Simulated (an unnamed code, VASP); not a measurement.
LiBr: VASP beside the unnamed code

```
Li Br
1.0
     0.00000    2.74450    2.74450
     2.74450    0.00000    2.74450
     2.74450    2.74450    0.00000
Li Br
1 1
Direct
  0.00000 0.00000 0.00000
  0.50000 0.50000 0.50000
```

Alike in both runs: task relaxation of cell and atoms; functional PBE; dispersion D3(BJ); k mesh 8 × 8 × 8; occupations gaussian, width 0.02 eV; no spin polarisation.

|  | VASP | unnamed code |
| --- | --- | --- |
| version | VASP 6.6.1 | unnamed code |
| potentials or method | VASP PAW PBE potentials, release 64 (Li_sv, Br) | scalar-relativistic, plane waves, PAW |
| plane-wave cutoff (eV) | 750 | 420 |
| valence electrons in the cell | 10 | 10 |

|  | VASP | unnamed code | unnamed code less VASP |
| --- | --- | --- | --- |
| gap on the k mesh at the Fermi level, each at its own relaxed structure (eV) | 5.25 | 5.25 | +0.005 |
| relaxed volume (Å³/atom) | 19.47 | 19.44 | -0.031 |
| relaxed length of the cell vector where the two differ most in proportion (Å) | 3.805 | 3.803 | -0.0021 |

Run times:

- unnamed code: 5.5 s of wall time on 1 thread of an Intel Xeon at 2.7 GHz, started by `dft run input.yaml --threads 1 --pin off --max-ram 2560MiB --backend cpu --events-out ev --progress --plain --runs-dir out`.

Each time is that of a single run on a shared host, so it is rough. The unnamed code's time covers its whole relaxation, of 3 steps. The unnamed code was a development build.
